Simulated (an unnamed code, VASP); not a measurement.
# Al3InAs4 in VASP and in the unnamed code

```xyz
8
Lattice="-2.9186 2.9186 5.8281 2.9186 -2.9186 5.8281 2.9186 2.9186 -5.8281" Properties=species:S:1:pos:R:3 pbc="T T T"
Al    0.0000    2.9186    2.9141
Al    0.0000    0.0000    5.8281
Al    2.9186    0.0000    2.9141
In    0.0000    0.0000    0.0000
As   -1.3809    1.3809    7.3494
As    1.3809    1.3809    4.3069
As    1.3809   -1.3809    7.3494
As    1.5377    1.5377   -1.5212
```

Alike in both runs: functional PBE; k mesh 8 × 8 × 8; no spin polarisation.

The unnamed code relaxed the structure, and its values are those at the end. VASP's run is a single point on that final structure, the one shown.

```csv
,VASP,unnamed code
version,VASP 6.6.1,unnamed code
potentials or method,"VASP PAW PBE potentials, release 64 (Al, In_d, As)","scalar-relativistic, plane waves, PAW"
plane-wave cutoff (eV),520,420
occupations,"gaussian, width 0.01 eV",fixed
valence electrons in the cell,42,82
```

VASP gave:

| Property | Result |
| --- | --- |
| gap on the k mesh at the Fermi level (eV) | 1.15 |
| least direct gap on the mesh (eV) | 1.15 |
| pressure (GPa) | 0.1 |

Which values does the unnamed code return?

gap on the k mesh at the Fermi level (eV): 1.15; least direct gap on the mesh (eV): 1.15; pressure (GPa): 0.0.

VASP's potentials hold 42 valence electrons a cell and the unnamed code's 82, so a difference there can come from the potentials and not from the codes.

Run times:

|  | VASP | unnamed code |
| --- | --- | --- |
| wall time | not given | 69 s |
| run on | 1 core | 4 threads |
| processor | Intel Xeon Platinum 8488C (Sapphire Rapids) | Arm Neoverse V1 |
| launch command | `mpirun -np 1 vasp_std > vasp.out` | `dft run input.yaml --threads 4 --pin off --max-ram 8192MiB --backend cpu --events-out ev --progress --plain --runs-dir out` |

Each time is that of a single run on a shared host, so it is rough. The unnamed code's time covers its whole relaxation, of 4 steps. The unnamed code was a development build.
